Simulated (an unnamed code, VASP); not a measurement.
# Sn: VASP beside the unnamed code

```
Sn
1.0
     4.62755    0.00000    0.00000
    -2.31377    4.00758    0.00000
     0.00000    0.00000    7.62871
Sn
4
Direct
  0.33333 0.66667 0.43700
  0.66667 0.33333 0.93700
  0.66667 0.33333 0.56300
  0.33333 0.66667 0.06300
```

Alike in both runs: functional r2SCAN; k mesh 9 × 9 × 6; occupations gaussian, width 0.01 eV; no spin polarisation.

The unnamed code relaxed the structure, and its values are those at the end. VASP's run is a single point on that final structure, the one shown.

|  | VASP | unnamed code |
| --- | --- | --- |
| version | VASP 6.6.1 | unnamed code |
| potentials or method | VASP PAW PBE potentials, release 64 (Sn_d) | scalar-relativistic, plane waves, PAW |
| plane-wave cutoff (eV) | 550 | 500 |
| valence electrons in the cell | 56 | 56 |

```tsv
	VASP	unnamed code	unnamed code less VASP
gap on the k mesh at the Fermi level (eV)	0.03	0.03	0.000
least direct gap on the mesh (eV)	0.03	0.03	0.000
pressure (GPa)	0.0	0.0	+0.02
rms of the force components (eV/Å)	0.003	0.003	+0.0003
```

VASP's potentials were made for PBE, not for r2SCAN.
